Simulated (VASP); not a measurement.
# GaAs (R3m) in VASP: settings compared, part 2 of 3

VASP 6.6.1. Earlier steps stand in the parts before.

## Step 3: Single point, r2SCAN (epitaxial 111 strain +1.0%)

The input, POSCAR:

```
GaAs
1.0
   -0.0270148127      2.8344011337      2.8344011337
    2.8344011337     -0.0270148127      2.8344011337
    2.8344011337      2.8344011337     -0.0270148127
Ga As
1 1
Direct
   -0.0006033459     -0.0006033459     -0.0006033459
    0.2506033459      0.2506033459      0.2506033459
```

The input, INCAR.step1:

```
ALGO = Normal
EDIFF = 1E-4
ENCUT = 520
GGA = PE
ISMEAR = 0
LASPH = T
LCHARG = F
LREAL = F
LWAVE = T
NBANDS = 16
NELM = 60
PREC = Accurate
SIGMA = 0.01
```

The input, INCAR.step2:

```
ALGO = Normal
EDIFF = 1E-6
ENCUT = 520
ISIF = 2
ISMEAR = 0
ISTART = 1
LASPH = T
LCHARG = F
LMIXTAU = T
LREAL = F
LWAVE = F
METAGGA = R2SCAN
NBANDS = 16
NELM = 60
PREC = Accurate
SIGMA = 0.01
```

The input, KPOINTS:

```
k-points
0
Gamma
  8 8 8
```

Potentials or basis: VASP PAW PBE potentials, release 64 (Ga_d, As).

Run with:

```bash
cat potpaw_PBE.64/Ga_d/POTCAR potpaw_PBE.64/As/POTCAR > POTCAR
cp INCAR.step1 INCAR
mpirun -np 1 vasp_std > vasp.out
cp INCAR.step2 INCAR
mpirun -np 1 vasp_std > vasp.out
```

OUTCAR:

```text
EDIFF = 1E-6
   ENCUT = 520
   ISIF = 2
   ISMEAR = 0
   ISTART = 1
   LASPH = T
   LREAL = F
   METAGGA = R2SCAN
   NELM = 60
   PREC = Accurate

 ion  position               nearest neighbor table
   1  0.999  0.999  0.999-   2 2.45   2 2.47   2 2.47   2 2.47
   2  0.251  0.251  0.251-   1 2.45   1 2.47   1 2.47   1 2.47

  LATTYP: Found a trigonal (rhomboedric) cell.
 ALAT       =     4.0085395562
 COS(alpha) =     0.4904466759

  Lattice vectors:

 A1 = (  -0.0270148127,   2.8344011337,   2.8344011337)
 A2 = (   2.8344011337,  -0.0270148127,   2.8344011337)
 A3 = (   2.8344011337,   2.8344011337,  -0.0270148127)

Analysis of symmetry for initial positions (statically):
=====================================================================
 Subroutine PRICEL returns:
 Original cell was already a primitive cell.

 Routine SETGRP: Setting up the symmetry group for a
 trigonal (rhombohedral) supercell.

 Subroutine GETGRP returns: Found  6 space group operations
 (whereof  6 operations were pure point group operations)
 out of a pool of 12 trial point group operations.

The static configuration has the point symmetry C_3v.

Analysis of symmetry for dynamics (positions and initial velocities):
=====================================================================
 Subroutine PRICEL returns:
 Original cell was already a primitive cell.

 Routine SETGRP: Setting up the symmetry group for a
 trigonal (rhombohedral) supercell.

 Subroutine GETGRP returns: Found  6 space group operations
 (whereof  6 operations were pure point group operations)
 out of a pool of 12 trial point group operations.

The dynamic configuration has the point symmetry C_3v.

 Subroutine INISYM returns: Found  6 space group operations
 (whereof  6 operations are pure point group operations),
 and found     1 'primitive' translations

----------------------------------------------------------------------------------------
[... 112 lines left out ...]
     AMIX     =   0.40;   BMIX     =  1.00
     AMIX_MAG =   1.60;   BMIX_MAG =  1.00
  volume/ion in A,a.u.               =      23.10       155.86
  Fermi-wavevector in a.u.,A,eV,Ry     =   1.195747  2.259635 19.453770  1.429812
  Thomas-Fermi vector in A             =   2.331705
   LORBIT       =      0    0 simple, 1 ext, 2 COOP (PROOUT), +10 PAW based schemes
   METAGGA = R2SCAN    functional components
   LHFCALC =     F    Hartree Fock is set to
   AEXX    =    0.0000 exact exchange contribution
   IVDW    =     0    specifies the selected vdW correction
   LEPSILON=     F    determine dielectric tensor
   LRPA    =     F    only Hartree local field effects (RPA)
 non-spin polarized calculation
 Gauss-broadening in eV      SIGMA  =   0.01
  energy-cutoff  :      520.00
  volume of cell :       46.19
 maximum number of plane-waves:      1263
 NGX is ok and might be reduce to    30
   NGX = 15   NGY = 15   NGZ = 15

 number of electron      17.9999987 magnetization

 Free energy of the ion-electron system (eV)
  ---------------------------------------------------
  ext. energy  EPLUGINS =         0.00000000
  ---------------------------------------------------
  free energy    TOTEN  =       -27.04887664 eV

  energy without entropy =      -27.04887664  energy(sigma->0) =      -27.04887664

 E-fermi :   3.5945     XC(G=0): -10.1491

 val. band max:        3.5382203141   @ k =   0.0000   0.0000   0.0000
 cond. band min:       4.2859682430   @ k =   0.0000   0.0000   0.0000
 fundamental gap:      0.7477479289
 Fermi energy:         3.5944853313

 k-point     1 :       0.0000    0.0000    0.0000
  band No.  band energies     occupation
      1     -11.7274      2.00000
      2     -11.7268      2.00000
      3     -11.7268      2.00000
      4     -11.6431      2.00000
      5     -11.6431      2.00000
      6      -9.5756      2.00000
[... 433 lines left out ...]
      3     -11.7089      2.00000
      4     -11.6456      2.00000
      5     -11.6404      2.00000
      6      -8.4998      2.00000
[... 8 lines left out ...]
     15      13.9078      0.00000
     16      15.1821      0.00000

 [... further k-points ...]

------------------------ aborting loop because EDIFF is reached ----------------------------------------

  FORCE on cell =-STRESS in cart. coord.  units (eV):
  Direction    XX          YY          ZZ          XY          YZ          ZX
  --------------------------------------------------------------------------------------
  -------------------------------------------------------------------------------------
  Total       -0.2797138     -0.2797138     -0.2797138      0.1613862      0.1613862      0.1613862
  in kB       -9.7016536     -9.7016536     -9.7016536      5.5975547      5.5975547      5.5975547
  external PRESSURE =      -9.7016536 kB  Pullay stress =       0.0000000 kB

 VOLUME and BASIS-vectors are now :
 -----------------------------------------------------------------------------
  energy-cutoff  :      520.00
  volume of cell :       46.19
      direct lattice vectors                 reciprocal lattice vectors
    -0.027014813  2.834401134  2.834401134    -0.173901955  0.175575373  0.175575373
     2.834401134 -0.027014813  2.834401134     0.175575373 -0.173901955  0.175575373
     2.834401134  2.834401134 -0.027014813     0.175575373  0.175575373 -0.173901955

 POSITION                                       TOTAL-FORCE (eV/Angst)
 -----------------------------------------------------------------------------------
      5.63838      5.63838      5.63838         0.000371      0.000371      0.000371
      1.41385      1.41385      1.41385        -0.000371     -0.000371     -0.000371
 -----------------------------------------------------------------------------------
    total drift:                                0.001499      0.001499      0.001499

  FREE ENERGIE OF THE ION-ELECTRON SYSTEM (eV)
  ---------------------------------------------------
  free  energy   TOTEN  =       -27.0488766370 eV

  energy  without entropy=      -27.0488766370  energy(sigma->0) =      -27.04887664
```

OSZICAR.step1:

```text
N       E                     dE             d eps       ncg     rms          rms(c)
DAV:   1     0.826734574981E+02    0.82673E+02   -0.89776E+03  2168   0.152E+03
DAV:   2    -0.169105024095E+01   -0.84365E+02   -0.80421E+02  2360   0.308E+02
DAV:   3    -0.831379364157E+01   -0.66227E+01   -0.65995E+01  2584   0.663E+01
DAV:   4    -0.841665935727E+01   -0.10287E+00   -0.10285E+00  2560   0.916E+00
DAV:   5    -0.841802755070E+01   -0.13682E-02   -0.13682E-02  2624   0.960E-01    0.284E+00
DAV:   6    -0.827890233714E+01    0.13913E+00   -0.21166E-01  3224   0.775E+00    0.171E+00
DAV:   7    -0.826035580942E+01    0.18547E-01   -0.61470E-02  2568   0.175E+00    0.558E-01
DAV:   8    -0.826121632329E+01   -0.86051E-03   -0.10104E-02  2456   0.113E+00    0.103E-01
DAV:   9    -0.826161864303E+01   -0.40232E-03   -0.94123E-04  2576   0.368E-01    0.515E-02
DAV:  10    -0.826168451111E+01   -0.65868E-04   -0.59903E-05  2080   0.831E-02
   1 F= -.82616845E+01 E0= -.82616845E+01  d E =-.326380E-16
```

Wall time 2 min (1 thread of Intel Xeon Platinum 8375C at 2.90GHz (Ice Lake), shared host); peak memory 0.2 GiB.

What came out:

| Item | Value |
| --- | --- |
| Free energy | -27.0489 eV |
| Pressure | -1.0 GPa |
| Band gap on the k mesh | 0.75 eV |

Caveat: the cell differs from its parent crystal (epitaxial 111 strain +1.0%); semilocal functionals underestimate gaps, and a narrow one can read as zero; the PAW data sets were made with another functional, which shifts forces and pressure a little.

## Step 4: Single point, r2SCAN (epitaxial 111 strain +2.0%)

The input, POSCAR:

```
GaAs
1.0
   -0.0530361955      2.8367106019      2.8367106019
    2.8367106019     -0.0530361955      2.8367106019
    2.8367106019      2.8367106019     -0.0530361955
Ga As
1 1
Direct
   -0.0011604771     -0.0011604771     -0.0011604771
    0.2511604771      0.2511604771      0.2511604771
```

The input, INCAR.step1:

```
  ALGO = Normal
  EDIFF = 1E-4
  ENCUT = 520
  GGA = PE
  ISMEAR = -1
  LASPH = T
  LCHARG = F
  LREAL = F
  LWAVE = T
  NBANDS = 16
  NELM = 80
  PREC = Accurate
  SIGMA = 0.02
```

The input, INCAR.step2:

```
  ALGO = Normal
  EDIFF = 1E-6
  ENCUT = 520
  ISIF = 2
  ISMEAR = -1
  ISTART = 1
  LASPH = T
  LCHARG = F
  LMIXTAU = T
  LREAL = F
  LWAVE = F
  METAGGA = R2SCAN
  NBANDS = 16
  NELM = 80
  PREC = Accurate
  SIGMA = 0.02
```

KPOINTS is that of step 3.

Run with:

```bash
cat potpaw_PBE.64/Ga_d/POTCAR potpaw_PBE.64/As/POTCAR > POTCAR
cp INCAR.step1 INCAR
mpirun -np 1 vasp_std > vasp.out
cp INCAR.step2 INCAR
mpirun -np 1 vasp_std > vasp.out
```

It took 2.1 min on 1 thread of Intel Xeon Platinum 8375C at 2.90GHz (Ice Lake), shared host; peak memory 0.2 GiB.

It converged, with:

```
Free energy            : -27.0354 eV
Pressure               : -2.0 GPa
Band gap on the k mesh : 0.57 eV
```

Stress tensor (GPa, compression positive):
```
-2.00  1.05  1.05
 1.05 -2.00  1.05
 1.05  1.05 -2.00
```

Levels at points of the mesh, in eV from the valence-band top:
```tsv
k point	band 7	band 8	band 9	band 10	band 11	band 12
(0.00, 0.00, 0.00)	-0.17	-0.17	0.00	0.57	3.82	3.82
(0.50, 0.00, 0.00)	-6.73	-1.24	-1.15	1.22	4.85	4.97
(0.50, 0.50, 0.00)	-6.92	-2.85	-2.65	1.61	1.95	10.29
(0.50, 0.50, 0.50)	-6.68	-1.37	-1.37	0.86	4.73	4.73
```

Caveat: the cell differs from its parent crystal (epitaxial 111 strain +2.0%); semilocal functionals underestimate gaps, and a narrow one can read as zero; the PAW data sets were made with another functional, which shifts forces and pressure a little. A k mesh can miss the band edges.

[end of part 2 of 3]
